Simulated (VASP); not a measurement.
# BN (R3m) in VASP: settings compared

The runs below take BN through single point, with PBE+D3(BJ), PBE+D4.

Everything below comes from runs of VASP 6.6.1. Logs are shortened: lines on timing, memory, paths and dates and some standing lists are left out, and cuts for length are marked.

**1. The cell of the first run**

The structure is trigonal, space group R3m (No. 160). The conventional cell has a = 2.506 Å, b = 2.506 Å, c = 9.895 Å, α = 90.00°, β = 90.00°, γ = 120.00°. Within 1.9 Å of B (site symmetry 3m) lie 3 N at 1.45 Å. N (site symmetry 3m) has 3 B at 1.45 Å within 1.9 Å.

**2. Single point, PBE+D3(BJ)**

INCAR reads:

```
SYSTEM = BN
ALGO = Normal
EDIFF = 1E-7
ENCUT = 520
GGA = PE
ISIF = 2
ISMEAR = -1
IVDW = 12
LASPH = .TRUE.
LCHARG = .TRUE.
LELF = .TRUE.
LREAL = .FALSE.
LVHAR = .TRUE.
LWAVE = .FALSE.
NBANDS = 11
NELM = 100
PREC = Accurate
SIGMA = 0.02
```

KPOINTS reads:

```
k-points
0
G
  10 10 10
  0 0 0
```

POSCAR reads:

```
BN
1.0
    1.2530674586      0.7234588345      3.2984486041
   -1.2530674586      0.7234588345      3.2984486041
    0.0000000000     -1.4469176690      3.2984486041
B N
1 1
Direct
    0.9996961690      0.9996961690      0.9996961690
    0.3327368310      0.3327368310      0.3327368310
```

Potentials or basis: VASP PAW PBE potentials, release 64 (B, N).

Run with:

```sh
$ cat potpaw_PBE.64/B/POTCAR potpaw_PBE.64/N/POTCAR > POTCAR
$ mpirun -np 1 vasp_std > vasp.out
```

OUTCAR:

```text
SYSTEM = BN
   EDIFF = 1E-7
   ENCUT = 520
   GGA = PE
   ISIF = 2
   ISMEAR = -1
   IVDW = 12
   LASPH = .TRUE.
   LREAL = .FALSE.
   NELM = 100
   PREC = Accurate
 IVDW          = 12

 ion  position               nearest neighbor table
   1  1.000  1.000  1.000-   2 1.45   2 1.45   2 1.45
   2  0.333  0.333  0.333-   1 1.45   1 1.45   1 1.45

  LATTYP: Found a trigonal (rhomboedric) cell.
 ALAT       =     3.6018514593
 COS(alpha) =     0.7579376183

  Lattice vectors:

 A1 = (   1.2530674586,   0.7234588345,   3.2984486041)
 A2 = (  -1.2530674586,   0.7234588345,   3.2984486041)
 A3 = (   0.0000000000,  -1.4469176690,   3.2984486041)

Analysis of symmetry for initial positions (statically):
=====================================================================
 Subroutine PRICEL returns:
 Original cell was already a primitive cell.

 Routine SETGRP: Setting up the symmetry group for a
 trigonal (rhombohedral) supercell.

 Subroutine GETGRP returns: Found  6 space group operations
 (whereof  6 operations were pure point group operations)
 out of a pool of 12 trial point group operations.

The static configuration has the point symmetry C_3v.

Analysis of symmetry for dynamics (positions and initial velocities):
=====================================================================
 Subroutine PRICEL returns:
 Original cell was already a primitive cell.

 Routine SETGRP: Setting up the symmetry group for a
 trigonal (rhombohedral) supercell.

 Subroutine GETGRP returns: Found  6 space group operations
 (whereof  6 operations were pure point group operations)
 out of a pool of 12 trial point group operations.

The dynamic configuration has the point symmetry C_3v.

 Subroutine INISYM returns: Found  6 space group operations
 (whereof  6 operations are pure point group operations),
 and found     1 'primitive' translations

----------------------------------------------------------------------------------------

                                     Primitive cell

  volume of cell :      17.9411

  direct lattice vectors                    reciprocal lattice vectors
     1.253067459  0.723458835  3.298448604     0.399020816  0.230374776  0.101057610
    -1.253067459  0.723458835  3.298448604    -0.399020816  0.230374776  0.101057610
     0.000000000 -1.446917669  3.298448604     0.000000000 -0.460749551  0.101057610

[... 88 lines left out ...]
   NFREE  =      0    steps in history (QN), initial steepest desc. (CG)
   ISIF   =      2    stress and relaxation
   ISYM   =      2    0-nonsym 1-usesym 2-fastsym
   POTIM  = 0.5000    time-step for ionic-motion
   TEBEG  =    0.0;   TEEND  =   0.0 temperature during run
   PSTRESS=    0.0 pullay stress
   NELECT =       8.0000    total number of electrons
   NUPDOWN=      -1.0000    fix difference up-down
   EMIN   =  10.00;   EMAX   =-10.00  energy-range for DOS
   EFERMI =   0.00;   METHOD = LEGACY
   ISMEAR =    -1;   SIGMA  =   0.02  broadening in eV -4-tet -1-fermi 0-gaus
   EFERMI_NEDOS =   21; number of points for ismear=-14 and -15
   IALGO  =     38    algorithm
   IMIX   =      4    mixing-type and parameters
     AMIX     =   0.40;   BMIX     =  1.00
     AMIX_MAG =   1.60;   BMIX_MAG =  1.00
  volume/ion in A,a.u.               =       8.97        60.54
  Fermi-wavevector in a.u.,A,eV,Ry     =   1.250706  2.363491 21.283109  1.564264
  Thomas-Fermi vector in A             =   2.384687
   LORBIT       =      0    0 simple, 1 ext, 2 COOP (PROOUT), +10 PAW based schemes
   GGA     = PE    functional components
   LHFCALC =     F    Hartree Fock is set to
   AEXX    =    0.0000 exact exchange contribution
   IVDW    =    12    specifies the selected vdW correction
   LEPSILON=     F    determine dielectric tensor
   LRPA    =     F    only Hartree local field effects (RPA)
 non-spin polarized calculation
  energy-cutoff  :      520.00
  volume of cell :       17.94
 maximum number of plane-waves:       502
   NGX = 13   NGY = 13   NGZ = 13

 number of electron       8.0000000 magnetization

 Free energy of the ion-electron system (eV)
  ---------------------------------------------------
  ext. energy  EPLUGINS =         0.00000000
  ---------------------------------------------------
  free energy    TOTEN  =       -17.57538490 eV

  energy without entropy =      -17.57538490  energy(sigma->0) =      -17.57538490

 E-fermi :   2.7253     XC(G=0): -10.1176

 val. band max:        2.3451882696   @ k =  -0.3000   0.3000   0.0000
 cond. band min:       6.5177186356   @ k =   0.5000   0.5000   0.0000
 fundamental gap:      4.1725303660
 Fermi energy:         2.7252630667

 k-point     1 :       0.0000    0.0000    0.0000
  band No.  band energies     occupation
      1     -15.4797      2.00000
      2      -1.7339      2.00000
      3       1.0050      2.00000
      4       1.0050      2.00000
      5       7.5952      0.00000
      6      13.9425      0.00000
      7      13.9425      0.00000
      8      15.4217      0.00000
      9      17.0732      0.00000
     10      28.1845      0.00000
     11      30.7381      0.00000
[... 309 lines left out ...]
 k-point    24 :       0.4000    0.3000    0.0000
  band No.  band energies     occupation
      1     -13.1133      2.00000
      2      -4.7707      2.00000
      3      -1.9029      2.00000
      4       0.1723      2.00000
      5       8.6218      0.00000
      6      12.6962      0.00000
      7      14.8291      0.00000
      8      19.6422      0.00000
      9      20.6066      0.00000
     10      23.0544      0.00000
     11      27.2107      0.00000

 [... further k-points ...]

------------------------ aborting loop because EDIFF is reached ----------------------------------------

 Edisp (eV)   -0.28420

 E8    (eV) :    -0.0833

  FORCE on cell =-STRESS in cart. coord.  units (eV):
  Direction    XX          YY          ZZ          XY          YZ          ZX
  --------------------------------------------------------------------------------------
  -------------------------------------------------------------------------------------
  Total       0.01910     0.01910    -0.02024     0.00000    -0.00000     0.00000
  in kB       1.70569     1.70569    -1.80727     0.00000    -0.00000     0.00000
  external pressure =        0.53 kB  Pullay stress =        0.00 kB

 VOLUME and BASIS-vectors are now :
 -----------------------------------------------------------------------------
  energy-cutoff  :      520.00
  volume of cell :       17.94
      direct lattice vectors                 reciprocal lattice vectors
     1.253067459  0.723458835  3.298448604     0.399020816  0.230374776  0.101057610
    -1.253067459  0.723458835  3.298448604    -0.399020816  0.230374776  0.101057610
     0.000000000 -1.446917669  3.298448604     0.000000000 -0.460749551  0.101057610

 POSITION                                       TOTAL-FORCE (eV/Angst)
 -----------------------------------------------------------------------------------
      0.00000      0.00000      9.89234         0.000000      0.000000     -0.000013
      0.00000      0.00000      3.29255         0.000000      0.000000      0.000013
 -----------------------------------------------------------------------------------
    total drift:                               -0.000000     -0.000000     -0.000035

  FREE ENERGIE OF THE ION-ELECTRON SYSTEM (eV)
  ---------------------------------------------------
  free  energy   TOTEN  =       -17.8595869568 eV

  energy  without entropy=      -17.8595869567  energy(sigma->0) =      -17.85958696
```

OSZICAR:

```text
N       E                     dE             d eps       ncg     rms          rms(c)
DAV:   1     0.145580059297E+02    0.14558E+02   -0.46652E+03  2560   0.685E+02
DAV:   2    -0.185165981500E+02   -0.33075E+02   -0.31840E+02  3013   0.164E+02
DAV:   3    -0.193379128091E+02   -0.82131E+00   -0.82009E+00  3124   0.239E+01
DAV:   4    -0.193402877189E+02   -0.23749E-02   -0.23749E-02  2777   0.143E+00
DAV:   5    -0.193402973026E+02   -0.95838E-05   -0.95838E-05  3143   0.809E-02    0.795E+00
DAV:   6    -0.177601996430E+02    0.15801E+01   -0.52119E+00  2920   0.127E+01    0.362E+00
DAV:   7    -0.176119242237E+02    0.14828E+00   -0.23716E-01  3017   0.367E+00    0.222E+00
DAV:   8    -0.175746818226E+02    0.37242E-01   -0.11238E-01  3073   0.207E+00    0.256E-01
DAV:   9    -0.175749890521E+02   -0.30723E-03   -0.26382E-03  2816   0.418E-01    0.139E-01
DAV:  10    -0.175753613554E+02   -0.37230E-03   -0.50434E-04  2875   0.163E-01    0.240E-02
DAV:  11    -0.175753853227E+02   -0.23967E-04   -0.49438E-05  3079   0.478E-02    0.208E-02
DAV:  12    -0.175753847506E+02    0.57204E-06   -0.92705E-06  2831   0.203E-02    0.179E-03
DAV:  13    -0.175753848837E+02   -0.13309E-06   -0.36690E-07  3068   0.533E-03    0.597E-04
DAV:  14    -0.175753848976E+02   -0.13859E-07   -0.20049E-08  2755   0.975E-04
   1 F= -.17859587E+02 E0= -.17859587E+02  d E =-.338412E-10
```

stdout:

```text
POSCAR found type information on POSCAR B N
 POSCAR found :  2 types and       2 ions
 scaLAPACK will be used
 LDA part: xc-table for (Slater+PW92), standard interpolation
 POSCAR, INCAR and KPOINTS ok, starting setup
 FFT: planning ... GRIDC
 FFT: planning ... GRID_SOFT
 FFT: planning ... GRID
 WAVECAR not read
 entering main loop
```

It took 17 s on 1 thread of Intel Xeon 6975P-C (Granite Rapids), shared host; peak memory 0.17 GiB.

What came out:

- Free energy: -17.8596 eV
- Pressure: 0.1 GPa
- Band gap on the k mesh: 4.17 eV (least direct gap 4.86 eV)
- Dispersion energy per atom: -0.142 eV

A k mesh can miss the band edges.

**3. Single point, PBE+D4**

This run uses another cell than the first one, of 8.88 Å³/atom.

INCAR reads:

```
SYSTEM = BN
  PREC = Accurate
  ENCUT = 520
  EDIFF = 1E-6
  ISMEAR = -1
  SIGMA = 0.02
  LREAL = .FALSE.
  LASPH = .TRUE.
  NELM = 80
  ALGO = Normal
  ISIF = 2
  LWAVE = .FALSE.
  LCHARG = .FALSE.
  GGA = PE
  IVDW = 13
  NBANDS = 11
```

KPOINTS reads:

```
regular mesh
0
G
  10 10 10
  0 0 0
```

POSCAR reads:

```
BN
1.0
    1.2533704783      0.7236337831      3.2650942142
   -1.2533704783      0.7236337831      3.2650942142
    0.0000000000     -1.4472675661      3.2650942142
B N
1 1
Direct
    0.9997112981      0.9997112981      0.9997112981
    0.3327217019      0.3327217019      0.3327217019
```

Potentials or basis: VASP PAW PBE potentials, release 64 (B, N).

Run with:

```sh
$ cat potpaw_PBE.64/B/POTCAR potpaw_PBE.64/N/POTCAR > POTCAR
$ mpirun -np 1 vasp_std > vasp.out
```

OUTCAR:

```text
SYSTEM = BN
   PREC = Accurate
   ENCUT = 520
   EDIFF = 1E-6
   ISMEAR = -1
   LREAL = .FALSE.
   LASPH = .TRUE.
   NELM = 80
   ISIF = 2
   GGA = PE
   IVDW = 13

 ion  position               nearest neighbor table
   1  1.000  1.000  1.000-   2 1.45   2 1.45   2 1.45
   2  0.333  0.333  0.333-   1 1.45   1 1.45   1 1.45

  LATTYP: Found a trigonal (rhomboedric) cell.
 ALAT       =     3.5714735944
 COS(alpha) =     0.7536832016

  Lattice vectors:

 A1 = (   1.2533704783,   0.7236337831,   3.2650942142)
 A2 = (  -1.2533704783,   0.7236337831,   3.2650942142)
 A3 = (   0.0000000000,  -1.4472675661,   3.2650942142)

Analysis of symmetry for initial positions (statically):
=====================================================================
 Subroutine PRICEL returns:
 Original cell was already a primitive cell.

 Routine SETGRP: Setting up the symmetry group for a
 trigonal (rhombohedral) supercell.

 Subroutine GETGRP returns: Found  6 space group operations
 (whereof  6 operations were pure point group operations)
 out of a pool of 12 trial point group operations.

The static configuration has the point symmetry C_3v.

[... 170 lines left out ...]
      3       1.0860      2.00000
      4       1.0860      2.00000
      5       7.7390      0.00000
      6      14.0195      0.00000
      7      14.0195      0.00000
      8      15.5089      0.00000
      9      17.1962      0.00000
     10      28.2761      0.00000
     11      31.0438      0.00000
[... 309 lines left out ...]
 k-point    24 :       0.4000    0.3000    0.0000
  band No.  band energies     occupation
      1     -13.0315      2.00000
      2      -4.6847      2.00000
      3      -1.8244      2.00000
      4       0.2556      2.00000
      5       8.6809      0.00000
      6      12.7976      0.00000
      7      14.9774      0.00000
      8      19.7590      0.00000
      9      20.7516      0.00000
     10      23.1823      0.00000
     11      27.4004      0.00000

 [... further k-points ...]

------------------------ aborting loop because EDIFF is reached ----------------------------------------

  DFT-D4 for vdW energy calculation

  Edisp (eV):   -0.32703

  FORCE on cell =-STRESS in cart. coord.  units (eV):
  Direction    XX          YY          ZZ          XY          YZ          ZX
  --------------------------------------------------------------------------------------
  -------------------------------------------------------------------------------------
  Total       0.01815     0.01815    -0.01535     0.00000    -0.00000     0.00000
  in kB       1.63663     1.63663    -1.38409     0.00000    -0.00000     0.00000
  external pressure =        0.63 kB  Pullay stress =        0.00 kB

 VOLUME and BASIS-vectors are now :
 -----------------------------------------------------------------------------
  energy-cutoff  :      520.00
  volume of cell :       17.77
      direct lattice vectors                 reciprocal lattice vectors
     1.253370478  0.723633783  3.265094214     0.398924347  0.230319079  0.102089959
    -1.253370478  0.723633783  3.265094214    -0.398924347  0.230319079  0.102089959
     0.000000000 -1.447267566  3.265094214     0.000000000 -0.460638159  0.102089959

 POSITION                                       TOTAL-FORCE (eV/Angst)
 -----------------------------------------------------------------------------------
      0.00000      0.00000      9.79245         0.000000      0.000000      0.001045
      0.00000      0.00000      3.25910         0.000000     -0.000000     -0.001045
 -----------------------------------------------------------------------------------
    total drift:                                0.000000     -0.000000      0.000096

  FREE ENERGIE OF THE ION-ELECTRON SYSTEM (eV)
  ---------------------------------------------------
  free  energy   TOTEN  =       -17.8988739782 eV

  energy  without entropy=      -17.8988739782  energy(sigma->0) =      -17.89887398
```

Wall time 15 s (1 thread of Intel Xeon 6975P-C (Granite Rapids), shared host); peak memory 0.16 GiB.

What came out:

* Free energy: -17.8989 eV
* Pressure: 0.1 GPa
* Band gap on the k mesh: 4.14 eV (least direct gap 4.85 eV)
* Dispersion energy per atom: -0.164 eV

Stress tensor (GPa, compression positive):
```
 0.16  0.00  0.00
 0.00  0.16  0.00
 0.00  0.00 -0.14
```
